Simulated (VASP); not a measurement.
Wanted: the native input for a VASP 6.6.1 run.

| Quantity | Value |
| --- | --- |
| Task | single point |
| Functional | PBEsol |
| Potentials or basis | VASP PAW PBE potentials, release 64 (Eu) |
| Cutoff | 520 eV |
| k mesh | 8 × 8 × 8 |
| Occupations | fermi-dirac, width 0.05 eV |
| Spin | collinear spin, ferromagnetic start |
| Starting moments | [7.0] μB |
| Dipole correction | no |
| Further INCAR settings | ALGO = Normal; EDIFF = 1e-06; NBANDS = 18 |

The structure of Eu lies in POSCAR:

```
Eu
1.0
   -2.3423030000      2.2598760000      2.3128180000
    2.3088990000     -2.2839530000      2.3034910000
    2.3461390000      2.2877900000     -2.3368950000
Eu
1
Direct
   -0.0188590000     -0.0024510000     -0.0087430000
```

This cell differs from its parent crystal: the cell strained at random.

The input as run:

INCAR

```
ALGO     = Normal         # electronic algorithm
EDIFF    = 1E-6           # SCF threshold, eV
ENCUT    = 520            # plane-wave cutoff, eV
GGA      = PS             # functional
ISIF     = 2              # what is computed and relaxed
ISMEAR   = -1             # smearing method
ISPIN    = 2              # spin polarisation
LASPH    = T              # aspherical terms in the spheres
LCHARG   = F              # write CHGCAR
LMAXMIX  = 6              # l up to which the mixer works
LORBIT   = 11             # projections on sites
LREAL    = F              # projectors in reciprocal space
LWAVE    = F              # write WAVECAR
MAGMOM   = 7              # initial moments
NBANDS   = 18             # bands
NELM     = 150            # most SCF steps
PREC     = Accurate       # precision mode
SIGMA    = 0.05           # smearing width, eV
```

KPOINTS

```
k-points
0
Gamma
  8 8 8
```

Potentials or basis: VASP PAW PBE potentials, release 64 (Eu).

Launch:

```bash
$ cat potpaw_PBE.64/Eu/POTCAR > POTCAR
$ mpirun -np 1 vasp_std > vasp.out
```

Results of the run:

```json
{
  "Pressure": "-2.6 GPa",
  "Net moment": "7.37 μB per cell",
  "Site moments": "Eu +6.71 μB",
  "Valence electrons inside the program's atomic spheres": "Eu 14.68"
}
```

Caveat: the cell differs from its parent crystal (the cell strained at random); the PAW data sets were made with another functional, which shifts forces and pressure a little.

Wall time 13 min on 1 thread of Intel(R) Xeon(R) Platinum 8488C (Sapphire Rapids), on a shared host, peak memory 0.49 GiB.
